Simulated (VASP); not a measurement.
# Fe (P6_3/mmc) in VASP: notebook, part 2 of 2

VASP 6.6.1. The steps go on from the part before.

### Step 4. Relaxation of shape and atoms at fixed volume, PBE (11.22 Å³/atom)

This run uses another cell than the first one, of 11.22 Å³/atom.

The input, INCAR:

```
PREC = Accurate ; ENCUT = 600
EDIFF = 1E-6 ; ISMEAR = 0
SIGMA = 0.1 ; LREAL = False
LASPH = True ; NELM = 80
ALGO = Normal ; ISIF = 4
LWAVE = False ; LCHARG = False
GGA = PE ; IBRION = 2
NSW = 50 ; EDIFFG = -0.01
```

The input, KPOINTS:

```
Automatic mesh
0
Gamma
  21 21 12
```

The input, POSCAR:

```
Fe
1.0
    2.5411690674      0.0000000000      0.0000000000
   -1.2705845337      2.2007169676      0.0000000000
    0.0000000000      0.0000000000      4.0120369848
Fe
2
Direct
    0.3333333333      0.6666666667      0.2500000000
    0.6666666667      0.3333333333      0.7500000000
```

Potentials or basis: VASP PAW PBE potentials, release 64 (Fe).

The run is started by

```bash
$ cat potpaw_PBE.64/Fe/POTCAR > POTCAR
$ mpirun -np 1 vasp_std > vasp.out
```

OUTCAR:

```text
PREC = Accurate
   ENCUT = 600
   EDIFF = 1E-6
   ISMEAR = 0
   LREAL = False
   LASPH = True
   NELM = 80
   ISIF = 4
   GGA = PE
   IBRION = 2
   NSW = 50
   EDIFFG = -0.01

 ion  position               nearest neighbor table
   1  0.333  0.667  0.250-   2 2.49   2 2.49   2 2.49   2 2.49   2 2.49   2 2.49
   2  0.667  0.333  0.750-   1 2.49   1 2.49   1 2.49   1 2.49   1 2.49   1 2.49

  LATTYP: Found a hexagonal cell.
 ALAT       =     2.5411690674
 C/A-ratio  =     1.5788154500

  Lattice vectors:

 A1 = (   2.5411690674,   0.0000000000,   0.0000000000)
 A2 = (  -1.2705845337,   2.2007169676,   0.0000000000)
 A3 = (   0.0000000000,   0.0000000000,   4.0120369848)

Analysis of symmetry for initial positions (statically):
=====================================================================
 Subroutine PRICEL returns:
 Original cell was already a primitive cell.

 Routine SETGRP: Setting up the symmetry group for a
 hexagonal supercell.

 Subroutine GETGRP returns: Found 24 space group operations
 (whereof 12 operations were pure point group operations)
 out of a pool of 24 trial point group operations.

The static configuration has the point symmetry D_3d.
 The point group associated with its full space group is D_6h.

Analysis of symmetry for dynamics (positions and initial velocities):
=====================================================================
 Subroutine PRICEL returns:
 Original cell was already a primitive cell.

 Routine SETGRP: Setting up the symmetry group for a
 hexagonal supercell.

 Subroutine GETGRP returns: Found 24 space group operations
 (whereof 12 operations were pure point group operations)
 out of a pool of 24 trial point group operations.

The dynamic configuration has the point symmetry D_3d.
 The point group associated with its full space group is D_6h.

 Subroutine INISYM returns: Found 24 space group operations
 (whereof 12 operations are pure point group operations),
 and found     1 'primitive' translations

----------------------------------------------------------------------------------------

                                     Primitive cell

  volume of cell :      22.4369

  direct lattice vectors                    reciprocal lattice vectors
     2.541169067  0.000000000  0.000000000     0.393519665  0.227198685  0.000000000
    -1.270584534  2.200716968  0.000000000     0.000000000  0.454397369  0.000000000
     0.000000000  0.000000000  4.012036985     0.000000000  0.000000000  0.249249946

  length of vectors
     2.541169067  2.541169067  4.012036985     0.454397369  0.454397369  0.249249946

  position of ions in fractional coordinates (direct lattice)
     0.333333333  0.666666667  0.250000000
     0.666666667  0.333333333  0.750000000

  ion indices of the primitive-cell ions
   primitive index   ion index
                 1           1
                 2           2

[... 113 lines left out ...]

 Free energy of the ion-electron system (eV)
  ---------------------------------------------------
  ext. energy  EPLUGINS =         0.00000000
  ---------------------------------------------------
  free energy    TOTEN  =       -16.15192881 eV

  energy without entropy =      -16.13604725  energy(sigma->0) =      -16.14398803

------------------------ aborting loop because EDIFF is reached ----------------------------------------

  FORCE on cell =-STRESS in cart. coord.  units (eV):
  Direction    XX          YY          ZZ          XY          YZ          ZX
  --------------------------------------------------------------------------------------
  -------------------------------------------------------------------------------------
  Total       -3.1185275     -3.1185275     -3.2109090     -0.0000000     -0.0000000     -0.0000000
  in kB     -222.6883425   -222.6883425   -229.2851384     -0.0000000     -0.0000000     -0.0000000
  external PRESSURE =    -224.8872745 kB  Pullay stress =       0.0000000 kB

 VOLUME and BASIS-vectors are now :
 -----------------------------------------------------------------------------
  energy-cutoff  :      600.00
  volume of cell :       22.44
      direct lattice vectors                 reciprocal lattice vectors
     2.541169067  0.000000000  0.000000000     0.393519665  0.227198685  0.000000000
    -1.270584534  2.200716968  0.000000000     0.000000000  0.454397369  0.000000000
     0.000000000  0.000000000  4.012036985     0.000000000  0.000000000  0.249249946

 POSITION                                       TOTAL-FORCE (eV/Angst)
 -----------------------------------------------------------------------------------
     -0.00000      1.46714      1.00301        -0.000000      0.000000      0.000000
      1.27058      0.73357      3.00903         0.000000     -0.000000      0.000000
 -----------------------------------------------------------------------------------
    total drift:                               -0.000000      0.000000     -0.000000

  FREE ENERGIE OF THE ION-ELECTRON SYSTEM (eV)
  ---------------------------------------------------
  free  energy   TOTEN  =       -16.1519288050 eV

  energy  without entropy=      -16.1360472543  energy(sigma->0) =      -16.14398803

--------------------------------------- Ionic step        2  -------------------------------------------

 number of electron      15.9999999 magnetization

 Free energy of the ion-electron system (eV)
  ---------------------------------------------------
  ext. energy  EPLUGINS =         0.00000000
  ---------------------------------------------------
  free energy    TOTEN  =       -16.15199226 eV

  energy without entropy =      -16.13612409  energy(sigma->0) =      -16.14405818

 E-fermi :   5.8564     XC(G=0): -13.2380

 val. band max:        5.8547852051   @ k =   0.0952   0.0952   0.3333
 cond. band min:       5.8590538927   @ k =   0.4762   0.0476   0.2500
 fundamental gap:      0.0042686876
 Fermi energy:         5.8563800152

 k-point     1 :       0.0000    0.0000    0.0000
  band No.  band energies     occupation
      1      -2.4957      2.00000
      2       1.4846      2.00000
      3       4.4310      2.00000
      4       4.4310      2.00000
      5       4.5587      2.00000
      6       4.8345      2.00000
      7       4.8345      2.00000
      8       5.1095      2.00000
      9       5.1095      2.00000
     10       6.4363      0.00000
     11       6.4752      0.00000
     12       6.4752      0.00000
[... 331 lines left out ...]
 k-point    24 :       0.1905    0.0952    0.0000
  band No.  band energies     occupation
      1      -0.4887      2.00000
      2       2.4178      2.00000
      3       3.3135      2.00000
      4       3.4312      2.00000
      5       4.4403      2.00000
      6       4.5192      2.00000
      7       4.9704      2.00000
      8       5.3339      2.00000
      9       5.5085      2.00000
     10       5.8699      0.84826
     11       6.6572      0.00000
     12      11.3318      0.00000

 [... further k-points ...]

------------------------ aborting loop because EDIFF is reached ----------------------------------------

  FORCE on cell =-STRESS in cart. coord.  units (eV):
  Direction    XX          YY          ZZ          XY          YZ          ZX
  --------------------------------------------------------------------------------------
  -------------------------------------------------------------------------------------
  Total       -3.1476239     -3.1476239     -3.1445227     -0.0000000      0.0000000      0.0000000
  in kB     -224.7660619   -224.7660619   -224.5446077     -0.0000000      0.0000000      0.0000000
  external PRESSURE =    -224.6922438 kB  Pullay stress =       0.0000000 kB

 VOLUME and BASIS-vectors are now :
 -----------------------------------------------------------------------------
  energy-cutoff  :      600.00
  volume of cell :       22.44
      direct lattice vectors                 reciprocal lattice vectors
     2.543058022 -0.000000000 -0.000000000     0.393227363  0.227029924  0.000000000
    -1.271529011  2.202352850  0.000000000     0.000000000  0.454059848  0.000000000
    -0.000000000 -0.000000000  4.006079007     0.000000000 -0.000000000  0.249620639

 POSITION                                       TOTAL-FORCE (eV/Angst)
 -----------------------------------------------------------------------------------
     -0.00000      1.46824      1.00152        -0.000000      0.000000      0.000000
      1.27153      0.73412      3.00456         0.000000     -0.000000     -0.000000
 -----------------------------------------------------------------------------------
    total drift:                               -0.000000      0.000000     -0.000000

  FREE ENERGIE OF THE ION-ELECTRON SYSTEM (eV)
  ---------------------------------------------------
  free  energy   TOTEN  =       -16.1519922645 eV

  energy  without entropy=      -16.1361240901  energy(sigma->0) =      -16.14405818

 reached required accuracy - stopping structural energy minimisation
```

It took 50 s on 1 thread of Intel Xeon 6975P-C (Granite Rapids), shared host; peak memory 0.22 GiB.

Results:

| Property | Result |
| --- | --- |
| Free energy | -16.1520 eV |
| Energy gained by relaxing | 0.0 meV/atom |
| Ionic steps | 2 |
| Pressure after relaxing | -22.5 GPa |
| Band gap on the k mesh | zero (bands 8 and 9 overlap by 1.63 eV) |

Final structure:
```
Fe
1.0
     2.54306    0.00000    0.00000
    -1.27153    2.20235    0.00000
     0.00000    0.00000    4.00608
Fe
2
Direct
  0.33333 0.66667 0.25000
  0.66667 0.33333 0.75000
```

Caveat: the run has no spin polarisation.

### Step 5. The runs side by side

```tsv
cell	gap on the mesh (eV)	pressure (GPa)
relaxed from a = 2.485, b = 2.485, c = 3.928 Å, angles 90.0, 90.0, 120.0°, 2 atoms	none	-8.6
relaxed from a = 2.510, b = 2.510, c = 3.964 Å, angles 90.0, 90.0, 120.0°, 2 atoms	none	-15.2
relaxed from a = 2.541, b = 2.541, c = 4.012 Å, angles 90.0, 90.0, 120.0°, 2 atoms	none	-22.5
```

Alike in all rows: task relaxation of shape and atoms at fixed volume; level PBE; potentials or basis VASP PAW PBE potentials, release 64 (Fe); no spin polarisation; k mesh 21 × 21 × 12; cutoff (eV) 600; smearing gaussian 0.1 eV.

Caveats: the run has no spin polarisation.

Total energies depend on the potentials used, so only differences within one code and one set of settings carry meaning.
